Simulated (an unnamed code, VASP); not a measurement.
# Two plane-wave programs on BaMn3

```
Ba Mn
1.0
     4.32800    0.00000    0.00000
     0.00000    4.32800    0.00000
     0.00000    0.00000    4.32800
Ba Mn
1 3
Direct
  0.00000 0.00000 0.00000
  0.00000 0.50000 0.50000
  0.50000 0.00000 0.50000
  0.50000 0.50000 0.00000
```

Alike in both runs: functional PBE; k mesh 4 × 4 × 4; occupations gaussian, width 0.1 eV; collinear spin.

The unnamed code relaxed the structure, and its values are those at the end. VASP's run is a single point on that final structure, the one shown.

|  | VASP | unnamed code |
| --- | --- | --- |
| version | VASP 6.6.1 | unnamed code |
| potentials or method | VASP PAW PBE potentials, release 64 (Ba_sv, Mn_sv) | scalar-relativistic, plane waves, PAW |
| plane-wave cutoff (eV) | 680 | 420 |
| valence electrons in the cell | 55 | 55 |

|  | VASP | unnamed code | unnamed code less VASP |
| --- | --- | --- | --- |
| gap on the k mesh at the Fermi level (eV) | none | none | - |
| pressure (GPa) | 1.0 | -0.1 | -1.06 |
| net moment per atom (μB) | 2.58 | 2.58 | 0.000 |
| size of the moment on the site where the two differ most (μB) | 3.32 | 3.52 | +0.200 |

Site moments also hang on the region over which each program counts them. A gap of «none» marks a metal or a gap that the smearing closes.

The k mesh is coarse, so the values compare programs but aren't converged. Spin-orbit coupling is off throughout.

How long it took:

- unnamed code: 19 s of wall time on 1 thread of an Intel Xeon Platinum 8488C (Sapphire Rapids), started by `dft run input.yaml --threads 1 --pin off --max-ram 2560MiB --backend cpu --events-out ev --progress --plain --runs-dir out`.

Each time is that of a single run on a host shared with other jobs, which can slow it. The unnamed code's time covers its whole relaxation, of 4 steps. The unnamed code was a development build.
